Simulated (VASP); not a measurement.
A run of VASP 6.6.1:

Contents of INCAR:

```
PREC = Accurate
ENCUT = 500
EDIFF = 1E-6
ISMEAR = 0
SIGMA = 0.1
LREAL = F
LASPH = T
NELM = 120
ALGO = Normal
ISIF = 2
LWAVE = F
LCHARG = T
GGA = PE
LELF = T
LVHAR = T
NBANDS = 20
GGA_COMPAT = F
```

KPOINTS

```
regular mesh
0
Gamma
  8 8 8
```

Contents of POSCAR:

```
V
1.0
    3.0273000000      0.0000000000      0.0000000000
    0.0000000000      3.0273000000      0.0000000000
    0.0000000000      0.0000000000      3.0273000000
V
2
Direct
    0.0000000000      0.0000000000      0.0000000000
    0.5000000000      0.5000000000      0.5000000000
```

Potentials or basis: VASP PAW PBE potentials, release 64 (V_sv).

The run is started by

```console
$ cat potpaw_PBE.64/V_sv/POTCAR > POTCAR
$ mpirun -np 1 vasp_std > vasp.out
```

Hardware: 1 thread of Intel Xeon 8481C, on a shared host.

Question: How long does it take, and how much memory?

Answer: It took 6.7 s on 1 thread of Intel Xeon 8481C, with other jobs on the host, peak memory 0.14 GiB. Counts: scf iterations 11, k points 35.
